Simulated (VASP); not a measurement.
**GaN: single point with PBE**

The system is GaN.

```xyz
4
Lattice="3.1800 0.0000 0.0000 -1.5900 2.7540 0.0000 0.0000 0.0000 5.1660" Properties=species:S:1:pos:R:3 pbc="T T T"
Ga    0.0000    1.8360    0.0000
Ga    1.5900    0.9180    2.5830
N     0.0000    1.8360    1.9373
N     1.5900    0.9180    4.5203
```

- Program: VASP 6.6.1
- Task: single point
- Functional: PBE
- Potentials or basis: VASP PAW PBE potentials, release 64 (Ga_d, N)
- Cutoff: 600 eV
- k mesh: 6 × 6 × 3
- Occupations: gaussian, width 0.01 eV
- Spin: no spin polarisation

```yaml
Pressure: 7.2 GPa
Largest_force: 0.134 eV/Å
Band_gap_on_the_k_mesh: 1.97 eV
```

Forces in eV/Å, atoms in the order of the input:
```
Ga   0.000  0.000 -0.134
Ga   0.000  0.000 -0.134
N    0.000  0.000  0.134
N    0.000  0.000  0.134
```

Stress tensor (GPa, compression positive):
```
6.45 0.00 0.00
0.00 6.45 0.00
0.00 0.00 8.58
```

Levels at points of the mesh, in eV from the valence-band top:
```csv
k point,band 16,band 17,band 18,band 19,band 20,band 21
"(0.00, 0.00, 0.00)",-0.06,0.00,0.00,1.97,4.30,9.26
"(0.50, 0.00, 0.00)",-2.78,-2.26,-0.99,5.07,5.61,6.07
```

Run time: 26 s on 1 thread of Intel(R) Xeon(R) Platinum 8259CL CPU @ 2.50GHz (Skylake/Cascade Lake), on a shared host, peak memory 0.18 GiB.

Caveat: the cell stands under pressure. Expect the measured gap to be larger: semilocal functionals such as PBE lack the derivative discontinuity.
